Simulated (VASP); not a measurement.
H3W12C13: single point with PBE

System: H3W12C13, a slab with vacuum.

```
W C H
1.0
     5.81080    0.00000    0.00000
    -2.90540    5.03230    0.00000
     0.00000    0.00000   19.10037
W C H
12 13 3
Cartesian
  0.0000 0.0000 1.0000
  0.0128 -0.0016 3.8562
  0.0516 -0.0215 6.7877
  -1.4527 2.5162 1.0000
  -1.4430 2.5193 3.8544
  -1.4268 2.4966 6.7659
  2.9054 0.0000 1.0000
  2.9206 0.0009 3.8443
  2.9763 -0.0009 6.7106
  1.4527 2.5162 1.0000
  1.4624 2.5149 3.8316
  1.4657 2.4650 6.6252
  1.4527 0.8387 2.4201
  1.4905 0.8344 5.2130
  1.5296 0.8346 7.9717
  0.0000 3.3549 2.4201
  0.0080 3.3487 5.2344
  0.2780 3.4040 8.1703
  4.3581 0.8387 2.4201
  4.3867 0.8597 5.2549
  4.4213 0.8092 7.8816
  2.9054 3.3549 2.4201
  2.9268 3.3430 5.2410
  2.7892 3.3074 8.0336
  1.6073 2.8991 8.7415
  2.4118 0.6272 8.6580
  1.5233 2.4260 9.7176
  -0.4998 3.2637 8.9342
```

| Quantity | Value |
| --- | --- |
| Program | VASP 6.6.1 |
| Task | single point |
| Functional | PBE |
| Potentials or basis | VASP PAW PBE potentials, release 64 (W_sv, C, H) |
| Cutoff | 520 eV |
| k mesh | 3 × 3 × 1 |
| Occupations | gaussian, width 0.05 eV |
| Spin | no spin polarisation |
| Dipole correction | no |
| Further INCAR settings | LREAL = Auto; ALGO = Normal; EDIFF = 1e-06; NBANDS = 132 |

```json
{"Largest force": "1.216 eV/Å", "Band gap on the k mesh": "zero (an odd number of electrons rules out a gap without spin polarisation)"}
```

Forces in eV/Å, atoms in the order of the input:
```
W    0.011 -0.011  0.930
W    0.015 -0.003 -0.023
W    0.083 -0.031 -0.090
W    0.015  0.009  0.908
W    0.019  0.005 -0.006
W    0.076  0.032  0.049
W    0.060 -0.002  0.822
W    0.020 -0.006 -0.024
W    0.096 -0.039 -0.044
W   -0.014  0.013  0.703
W    0.014 -0.006 -0.017
W    0.079 -0.115 -0.045
C    0.033 -0.144 -0.894
C    0.064 -0.007 -0.022
C   -0.029 -0.263 -0.077
C   -0.034 -0.010 -0.990
C    0.036 -0.021  0.039
C    0.421  0.087  0.344
C    0.126 -0.012 -0.904
C    0.015  0.043 -0.003
C    0.146 -0.099 -0.013
C    0.170  0.050 -0.929
C    0.041 -0.032  0.001
C    0.047  0.168 -0.006
C   -0.305  0.733  0.062
H   -1.183 -0.021  0.280
H    0.189 -0.177  0.010
H   -0.213 -0.143 -0.061
```

Levels at points of the mesh, in eV from the Fermi level:
| k point | band 109 | band 110 | band 111 | band 112 | band 113 | band 114 | band 115 | band 116 |
| --- | --- | --- | --- | --- | --- | --- | --- | --- |
| (0.00, 0.00, 0.00) | 0.14 | 0.47 | 0.63 | 0.65 | 0.65 | 0.88 | 0.99 | 1.50 |

Wall time 14 min on 1 thread of Intel(R) Xeon(R) 6975P-C (Granite Rapids), with other jobs on the host, peak memory 0.8 GiB.

Caveat: the k points lie up to 0.42 Å⁻¹ apart, too coarse for converged energies and pressures of a metal; there is no dipole correction, which matters where the two faces differ; spin-orbit coupling is left out, which moves the levels of the heavy elements; an odd number of electrons without spin polarisation forces a metal; a magnetic or distorted state may lie lower.
